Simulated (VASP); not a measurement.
# Al2Cu (Cm) in VASP: notebook

Runs on Al2Cu. Level: r2SCAN. Tasks: single point.

All numbers are computed with VASP 6.6.1; they aren't measurements. Logs are shortened: lines on timing, memory, paths and dates and some standing lists are left out, and cuts for length are marked.

### 1 The cell of the first run

Symmetry: Cm, No. 8, monoclinic system. The conventional cell has a = 5.781 Å, b = 5.781 Å, c = 2.851 Å, α = 90.00°, β = 90.00°, γ = 90.00°. Within 3.0 Å of Al (site symmetry 1) lie 4 Cu at 2.24 to 2.76 Å and 6 Al at 2.85 to 2.89 Å. Within 3.0 Å of Cu (site symmetry m) lie 8 Al at 2.24 to 2.76 Å and 2 Cu at 2.85 Å.

### 2 Single point, r2SCAN (atom 3 (Cu) moved by (-0.150, -0.300) A along [1 1 0] and z)

The input, POSCAR:

```
Al2Cu
1.0
    4.0880282815      0.0000000000      0.0000000000
    0.0000000000      4.0880282815      0.0000000000
    0.0000000000      0.0000000000      2.8513253939
Al Cu
2 1
Direct
    0.5000000000      0.0000000000      0.5000000000
    0.0000000000      0.5000000000      0.5000000000
   -0.0259455194     -0.0259455194     -0.1052142280
```

The input, INCAR.step1:

```
  PREC = Accurate
  ENCUT = 520
  ISMEAR = 0
  SIGMA = 0.15
  LREAL = F
  LASPH = T
  NELM = 60
  NBANDS = 16
  GGA = PE
  ALGO = Normal
  EDIFF = 1E-4
  LWAVE = T
  LCHARG = F
```

The input, INCAR.step2:

```
  PREC = Accurate
  ENCUT = 520
  EDIFF = 1E-6
  ISMEAR = 0
  SIGMA = 0.15
  LREAL = F
  LASPH = T
  NELM = 60
  ALGO = Normal
  ISIF = 2
  LWAVE = F
  LCHARG = F
  METAGGA = R2SCAN
  LMIXTAU = T
  NBANDS = 16
  ISTART = 1
```

The input, KPOINTS:

```
Automatic mesh
0
Gamma
  12 12 16
```

Potentials or basis: VASP PAW PBE potentials, release 64 (Al, Cu).

On the command line:

```
> cat potpaw_PBE.64/Al/POTCAR potpaw_PBE.64/Cu/POTCAR > POTCAR
> cp INCAR.step1 INCAR
> mpirun -np 1 vasp_std > vasp.out
> cp INCAR.step2 INCAR
> mpirun -np 1 vasp_std > vasp.out
```

OUTCAR:

```text
PREC = Accurate
   ENCUT = 520
   EDIFF = 1E-6
   ISMEAR = 0
   LREAL = F
   LASPH = T
   NELM = 60
   ISIF = 2
   METAGGA = R2SCAN
   ISTART = 1

 ion  position               nearest neighbor table
   1  0.500  0.000  0.500-   3 2.24   3 2.43   3 2.60   3 2.76   2 2.89   2 2.89   2 2.89   2 2.89

   2  0.000  0.500  0.500-   3 2.24   3 2.43   3 2.60   3 2.76   1 2.89   1 2.89   1 2.89   1 2.89

   3  0.974  0.974  0.895-   1 2.24   2 2.24   1 2.43   2 2.43   1 2.60   2 2.60   2 2.76   1 2.76

  LATTYP: Found a simple tetragonal cell.
 ALAT       =     4.0880282815
 C/A-ratio  =     0.6974818170

  Lattice vectors:

 A1 = (   4.0880282815,   0.0000000000,   0.0000000000)
 A2 = (   0.0000000000,   4.0880282815,   0.0000000000)
 A3 = (   0.0000000000,   0.0000000000,   2.8513253939)

Analysis of symmetry for initial positions (statically):
=====================================================================
 Subroutine PRICEL returns:
 Original cell was already a primitive cell.

 Routine SETGRP: Setting up the symmetry group for a
 simple tetragonal supercell.

 Subroutine GETGRP returns: Found  2 space group operations
 (whereof  2 operations were pure point group operations)
 out of a pool of 16 trial point group operations.

The static configuration has the point symmetry C_1h.

Analysis of symmetry for dynamics (positions and initial velocities):
=====================================================================
 Subroutine PRICEL returns:
 Original cell was already a primitive cell.

 Routine SETGRP: Setting up the symmetry group for a
 simple tetragonal supercell.

 Subroutine GETGRP returns: Found  2 space group operations
 (whereof  2 operations were pure point group operations)
 out of a pool of 16 trial point group operations.

The dynamic configuration has the point symmetry C_1h.

 Subroutine INISYM returns: Found  2 space group operations
 (whereof  2 operations are pure point group operations),
 and found     1 'primitive' translations

----------------------------------------------------------------------------------------

                                     Primitive cell

  volume of cell :      47.6513

  direct lattice vectors                    reciprocal lattice vectors
     4.088028281  0.000000000  0.000000000     0.244616703  0.000000000  0.000000000
     0.000000000  4.088028281  0.000000000     0.000000000  0.244616703  0.000000000
     0.000000000  0.000000000  2.851325394     0.000000000  0.000000000  0.350714093

  length of vectors
     4.088028281  4.088028281  2.851325394     0.244616703  0.244616703  0.350714093

  position of ions in fractional coordinates (direct lattice)
     0.500000000  0.000000000  0.500000000
     0.000000000  0.500000000  0.500000000
     0.974054481  0.974054481  0.894785772

  ion indices of the primitive-cell ions
   primitive index   ion index
                 1           1
                 2           2
                 3           3

----------------------------------------------------------------------------------------

 KPOINTS: Automatic mesh

Automatic generation of k-mesh.
 Grid dimensions read from file:
 generate k-points for:   12   12   16

 Generating k-lattice:

  Cartesian coordinates                     Fractional coordinates (reciprocal lattice)
     0.020384725  0.000000000  0.000000000     0.083333333  0.000000000  0.000000000
     0.000000000  0.020384725  0.000000000     0.000000000  0.083333333  0.000000000
     0.000000000  0.000000000  0.021919631     0.000000000  0.000000000  0.062500000

  Length of vectors
     0.020384725  0.020384725  0.021919631

  Shift w.r.t. Gamma in fractional coordinates (k-lattice)
     0.000000000  0.000000000  0.000000000

 Subroutine IBZKPT returns following result:
 ===========================================

 Found    632 irreducible k-points:

 Following reciprocal coordinates:
            Coordinates               Weight
  0.000000  0.000000  0.000000      1.000000
  0.083333  0.000000  0.000000      4.000000
  0.166667  0.000000  0.000000      4.000000
  0.250000  0.000000  0.000000      4.000000
  0.333333  0.000000  0.000000      4.000000
  0.416667  0.000000  0.000000      4.000000
[... 16 lines left out ...]
  0.333333  0.166667  0.000000      4.000000
 -0.166667  0.333333  0.000000      4.000000
 [... further k-points ...]
   k-points           NKPTS =    632   k-points in BZ     NKDIM =    632   number of bands    NBANDS=     16
   number of dos      NEDOS =    301   number of ions     NIONS =      3
   total plane-waves  NPLWV =  21600
   dimension x,y,z NGX =    30 NGY =   30 NGZ =   24
   dimension x,y,z NGXF=    60 NGYF=   60 NGZF=   48
   ions per type =               2   1
   NGX,Y,Z   is equivalent  to a cutoff of  12.20, 12.20, 13.99 a.u.
   NGXF,Y,Z  is equivalent  to a cutoff of  24.40, 24.40, 27.99 a.u.
 SYSTEM =  unknown system
   PREC   = accura    normal or accurate (medium, high low for compatibility)
   ISTART =      1    job   : 0-new  1-cont  2-samecut
   ICHARG =      0    charge: 1-file 2-atom 10-const
   ISPIN  =      1    spin polarized calculation?
   LNONCOLLINEAR =      F non collinear calculations
   LSORBIT =      F    spin-orbit coupling
   LASPH  =      T    aspherical Exc in radial PAW
   ENCUT  =  520.0 eV  38.22 Ry    6.18 a.u.   7.60  7.60  5.30*2*pi/ulx,y,z
   NELM   =     60;   NELMIN=  2; NELMDL=  0     # of ELM steps
   EDIFF  = 0.1E-05   stopping-criterion for ELM
   LREAL  =      F    real-space projection
   EDIFFG = 0.1E-04   stopping-criterion for IOM
   NSW    =      0    number of steps for IOM
   IBRION =     -1    ionic relax: 0-MD 1-quasi-New 2-CG
   NFREE  =      0    steps in history (QN), initial steepest desc. (CG)
   ISIF   =      2    stress and relaxation
   ISYM   =      2    0-nonsym 1-usesym 2-fastsym
   POTIM  = 0.5000    time-step for ionic-motion
   TEBEG  =    0.0;   TEEND  =   0.0 temperature during run
   PSTRESS=    0.0 pullay stress
   NELECT =      17.0000    total number of electrons
   NUPDOWN=      -1.0000    fix difference up-down
   EMIN   =  10.00;   EMAX   =-10.00  energy-range for DOS
   EFERMI =   0.00;   METHOD = LEGACY
   ISMEAR =     0;   SIGMA  =   0.15  broadening in eV -4-tet -1-fermi 0-gaus
   EFERMI_NEDOS =   21; number of points for ismear=-14 and -15
   IALGO  =     38    algorithm
   IMIX   =      4    mixing-type and parameters
     AMIX     =   0.40;   BMIX     =  1.00
     AMIX_MAG =   1.60;   BMIX_MAG =  1.00
  volume/ion in A,a.u.               =      15.88       107.19
  Fermi-wavevector in a.u.,A,eV,Ry     =   1.161091  2.194144 18.342456  1.348132
  Thomas-Fermi vector in A             =   2.297667
   LORBIT       =      0    0 simple, 1 ext, 2 COOP (PROOUT), +10 PAW based schemes
   METAGGA = R2SCAN    functional components
   LHFCALC =     F    Hartree Fock is set to
   AEXX    =    0.0000 exact exchange contribution
   IVDW    =     0    specifies the selected vdW correction
   LEPSILON=     F    determine dielectric tensor
   LRPA    =     F    only Hartree local field effects (RPA)
 non-spin polarized calculation
 Gauss-broadening in eV      SIGMA  =   0.15
  energy-cutoff  :      520.00
  volume of cell :       47.65
 maximum number of plane-waves:      1312
   NGX = 15   NGY = 15   NGZ = 11

 number of electron      17.0000012 magnetization

 Free energy of the ion-electron system (eV)
  ---------------------------------------------------
  ext. energy  EPLUGINS =         0.00000000
  ---------------------------------------------------
  free energy    TOTEN  =       -24.03916440 eV

  energy without entropy =      -24.03103838  energy(sigma->0) =      -24.03510139

 E-fermi :   7.2833     XC(G=0): -11.1979

 val. band max:        7.2691146655   @ k =   0.4167   0.1667   0.3125
 cond. band min:       7.2854917058   @ k =   0.1667  -0.4167   0.3125
 fundamental gap:      0.0163770403
 Fermi energy:         7.2832678902

 k-point     1 :       0.0000    0.0000    0.0000
  band No.  band energies     occupation
      1      -3.9260      2.00000
      2       1.4709      2.00000
      3       2.0241      2.00000
      4       2.6227      2.00000
      5       2.8846      2.00000
      6       2.9115      2.00000
[... 8 lines left out ...]
     15      15.1526      0.00000
     16      20.9530      0.00000

 k-point     2 :       0.0833    0.0000    0.0000
  band No.  band energies     occupation
      1      -3.8633      2.00000
      2       1.4392      2.00000
      3       2.0118      2.00000
      4       2.6024      2.00000
      5       2.8809      2.00000
      6       2.9100      2.00000
[... 8 lines left out ...]
     15      15.8075      0.00000
     16      20.8263      0.00000

 k-point     3 :       0.1667    0.0000    0.0000
  band No.  band energies     occupation
      1      -3.6769      2.00000
      2       1.2866      2.00000
      3       1.9775      2.00000
      4       2.5521      2.00000
      5       2.8524      2.00000
      6       2.9109      2.00000
[... 8 lines left out ...]
     15      17.3376      0.00000
     16      20.0457      0.00000

 k-point     4 :       0.2500    0.0000    0.0000
  band No.  band energies     occupation
      1      -3.3731      2.00000
      2       0.8617      2.00000
      3       1.9458      2.00000
      4       2.4923      2.00000
      5       2.7480      2.00000
      6       2.9145      2.00000
[... 8 lines left out ...]
     15      18.9913      0.00000
     16      19.2160      0.00000

 k-point     5 :       0.3333    0.0000    0.0000
  band No.  band energies     occupation
      1      -2.9685      2.00000
      2       0.1850      2.00000
      3       1.9404      2.00000
      4       2.4399      2.00000
      5       2.6187      2.00000
      6       2.9168      2.00000
[... 8 lines left out ...]
     15      18.4572      0.00000
     16      20.5417      0.00000

 k-point     6 :       0.4167    0.0000    0.0000
  band No.  band energies     occupation
      1      -2.5178      2.00000
      2      -0.4999      2.00000
      3       1.9479      2.00000
      4       2.4052      2.00000
      5       2.5633      2.00000
      6       2.9162      2.00000
[... 8 lines left out ...]
     15      17.8845      0.00000
     16      19.7194      0.00000

 k-point     7 :       0.5000    0.0000    0.0000
  band No.  band energies     occupation
      1      -2.2559      2.00000
      2      -0.8489      2.00000
      3       1.9522      2.00000
      4       2.3932      2.00000
      5       2.5501      2.00000
      6       2.9148      2.00000
[... 8 lines left out ...]
     15      17.3594      0.00000
     16      19.1758      0.00000

 k-point     8 :       0.0833    0.0833    0.0000
  band No.  band energies     occupation
      1      -3.8007      2.00000
      2       1.4160      2.00000
      3       1.9950      2.00000
      4       2.5816      2.00000
      5       2.8790      2.00000
      6       2.9082      2.00000
[... 8 lines left out ...]
     15      16.5394      0.00000
     16      20.6626      0.00000

 k-point     9 :      -0.0833    0.0833    0.0000
  band No.  band energies     occupation
      1      -3.8005      2.00000
      2       1.4149      2.00000
      3       1.9985      2.00000
      4       2.5755      2.00000
      5       2.8818      2.00000
      6       2.9057      2.00000
[... 8 lines left out ...]
     15      16.5043      0.00000
     16      20.6396      0.00000
[... 172 lines left out ...]
 k-point    19 :       0.1667    0.1667    0.0000
  band No.  band energies     occupation
      1      -3.4278      2.00000
      2       1.2492      2.00000
      3       1.8679      2.00000
      4       2.4584      2.00000
      5       2.8587      2.00000
      6       2.8994      2.00000
[... 8 lines left out ...]
     15      18.1141      0.00000
     16      19.8206      0.00000

 k-point    20 :      -0.1667    0.1667    0.0000
  band No.  band energies     occupation
      1      -3.4272      2.00000
      2       1.2433      2.00000
      3       1.8809      2.00000
      4       2.4372      2.00000
      5       2.8693      2.00000
      6       2.8889      2.00000
[... 8 lines left out ...]
     15      18.0592      0.00000
     16      19.8161      0.00000

 k-point    21 :       0.2500    0.1667    0.0000
  band No.  band energies     occupation
      1      -3.1235      2.00000
      2       0.9736      2.00000
      3       1.7898      2.00000
      4       2.3887      2.00000
      5       2.8031      2.00000
      6       2.9001      2.00000
[... 8 lines left out ...]
     15      18.8384      0.00000
     16      19.3372      0.00000

 k-point    22 :      -0.1667    0.2500    0.0000
  band No.  band energies     occupation
      1      -3.1226      2.00000
      2       0.9661      2.00000
      3       1.8043      2.00000
      4       2.3640      2.00000
      5       2.8106      2.00000
      6       2.8928      2.00000
[... 8 lines left out ...]
     15      18.7775      0.00000
     16      19.3414      0.00000

 k-point    23 :       0.3333    0.1667    0.0000
  band No.  band energies     occupation
      1      -2.7175      2.00000
      2       0.3686      2.00000
      3       1.8107      2.00000
      4       2.3386      2.00000
      5       2.6692      2.00000
      6       2.9043      2.00000
[... 8 lines left out ...]
     15      18.5188      0.00000
     16      20.0981      0.00000

 k-point    24 :      -0.1667    0.3333    0.0000
  band No.  band energies     occupation
      1      -2.7162      2.00000
      2       0.3633      2.00000
      3       1.8219      2.00000
      4       2.3168      2.00000
      5       2.6776      2.00000
      6       2.8991      2.00000
[... 8 lines left out ...]
     15      18.5133      0.00000
     16      20.0535      0.00000

 [... further k-points ...]
[... 5 lines left out ...]
  --------------------------------------------------------------------------------------
  -------------------------------------------------------------------------------------
  Total        1.5076567      1.5076567      0.4830781     -0.1528344      0.7035681      0.7035703
  in kB       50.6918885     50.6918885     16.2425174     -5.1387448     23.6560465     23.6561197
  external PRESSURE =      39.2087648 kB  Pullay stress =       0.0000000 kB

 VOLUME and BASIS-vectors are now :
 -----------------------------------------------------------------------------
  energy-cutoff  :      520.00
  volume of cell :       47.65
      direct lattice vectors                 reciprocal lattice vectors
     4.088028281  0.000000000  0.000000000     0.244616703  0.000000000  0.000000000
     0.000000000  4.088028281  0.000000000     0.000000000  0.244616703  0.000000000
     0.000000000  0.000000000  2.851325394     0.000000000  0.000000000  0.350714093

 POSITION                                       TOTAL-FORCE (eV/Angst)
 -----------------------------------------------------------------------------------
      2.04401      0.00000      1.42566        -1.005842      0.059545     -0.998904
      0.00000      2.04401      1.42566         0.059545     -1.005842     -0.998904
      3.98196      3.98196      2.55133         0.946296      0.946296      1.997808
 -----------------------------------------------------------------------------------
    total drift:                               -0.000091     -0.000091      0.001035

  FREE ENERGIE OF THE ION-ELECTRON SYSTEM (eV)
  ---------------------------------------------------
  free  energy   TOTEN  =       -24.0391644000 eV

  energy  without entropy=      -24.0310383806  energy(sigma->0) =      -24.03510139
```

Wall time 12 min (1 thread of Intel Xeon 6975P-C (Granite Rapids), shared host); peak memory 0.55 GiB.

What came out:

| Quantity | Value |
| --- | --- |
| Free energy | -24.0392 eV |
| Pressure | 3.9 GPa |
| Largest force | 2.405 eV/Å |
| Band gap on the k mesh | zero (an odd number of electrons rules out a gap without spin polarisation) |

Forces in eV/Å, atoms in the order of the input:
```
Al  -1.006  0.060 -0.999
Al   0.060 -1.006 -0.999
Cu   0.946  0.946  1.998
```

Caveat: the cell differs from its parent crystal (atom 3 (Cu) moved by (-0.150, -0.300) A along [1 1 0] and z); the cell stands under pressure; the PAW data sets were made with another functional, which shifts forces and pressure a little.

### 3 Single point, r2SCAN (atom 3 (Cu) moved by (-0.150, -0.150) A along [1 1 0] and z)

Edit POSCAR of step 2 so:

```diff
@@ -10,2 +10,2 @@
     0.0000000000      0.5000000000      0.5000000000
-   -0.0259455194     -0.0259455194     -0.1052142280
+   -0.0259455194     -0.0259455194     -0.0526071140
```

The input, INCAR.step1:

```
SYSTEM = Al2Cu
PREC     = Accurate       ! precision mode
ENCUT    = 520            ! plane-wave cutoff, eV
ISMEAR   = 0              ! smearing method
SIGMA    = 0.15           ! smearing width, eV
LREAL    = .FALSE.        ! projectors in reciprocal space
LASPH    = .TRUE.         ! aspherical terms in the spheres
NELM     = 60             ! most SCF steps
NBANDS   = 16             ! bands
GGA      = PE             ! functional
ALGO     = Normal         ! electronic algorithm
EDIFF    = 1E-4           ! SCF threshold, eV
LWAVE    = .TRUE.         ! write WAVECAR
LCHARG   = .FALSE.        ! write CHGCAR
```

The input, INCAR.step2:

```
SYSTEM = Al2Cu
PREC     = Accurate       ! precision mode
ENCUT    = 520            ! plane-wave cutoff, eV
EDIFF    = 1E-6           ! SCF threshold, eV
ISMEAR   = 0              ! smearing method
SIGMA    = 0.15           ! smearing width, eV
LREAL    = .FALSE.        ! projectors in reciprocal space
LASPH    = .TRUE.         ! aspherical terms in the spheres
NELM     = 60             ! most SCF steps
ALGO     = Normal         ! electronic algorithm
ISIF     = 2              ! what is computed and relaxed
LWAVE    = .FALSE.        ! write WAVECAR
LCHARG   = .TRUE.         ! write CHGCAR
METAGGA  = R2SCAN         ! meta-GGA
LMIXTAU  = .TRUE.       
LELF     = .TRUE.         ! ELF
LVHAR    = .TRUE.       
NBANDS   = 16             ! bands
ISTART   = 1
```

The input, KPOINTS:

```
regular mesh
0
G
  12 12 16
  0 0 0
```

Potentials or basis: VASP PAW PBE potentials, release 64 (Al, Cu).

On the command line:

```
> cat potpaw_PBE.64/Al/POTCAR potpaw_PBE.64/Cu/POTCAR > POTCAR
> cp INCAR.step1 INCAR
> mpirun -np 1 vasp_std > vasp.out
> cp INCAR.step2 INCAR
> mpirun -np 1 vasp_std > vasp.out
```

Wall time 12 min (1 thread of Intel Xeon 6975P-C (Granite Rapids), shared host); peak memory 0.54 GiB.

It converged, with:

```yaml
Free_energy: -24.2657 eV
Pressure: 1.5 GPa
Largest_force: 1.515 eV/Å
Band_gap_on_the_k_mesh: zero (an odd number of electrons rules out a gap without spin polarisation)
```

Forces in eV/Å, atoms in the order of the input:
```
Al  -0.832  0.036 -0.506
Al   0.036 -0.832 -0.506
Cu   0.797  0.797  1.012
```

Stress tensor (GPa, compression positive):
```
 1.91 -0.39  1.22
-0.39  1.91  1.22
 1.22  1.22  0.68
```

Levels at points of the mesh, in eV from the Fermi level:
```csv
k point,band 7,band 8,band 9,band 10,band 11,band 12
"(0.00, 0.00, 0.00)",-2.62,-2.59,0.06,1.01,6.63,6.68
"(0.50, 0.00, 0.00)",-4.28,-1.21,1.55,2.03,2.15,8.31
"(0.50, 0.50, 0.00)",-4.31,-4.29,-2.59,9.05,9.06,10.20
"(0.00, 0.00, 0.50)",-3.16,2.25,2.41,2.72,3.04,3.22
"(0.50, 0.00, 0.50)",-3.28,-2.58,-1.69,3.93,4.04,4.81
"(0.50, 0.50, 0.50)",-2.46,-2.45,-0.90,-0.77,0.18,0.19
```

Caveat: the cell differs from its parent crystal (atom 3 (Cu) moved by (-0.150, -0.150) A along [1 1 0] and z); the PAW data sets were made with another functional, which shifts forces and pressure a little.
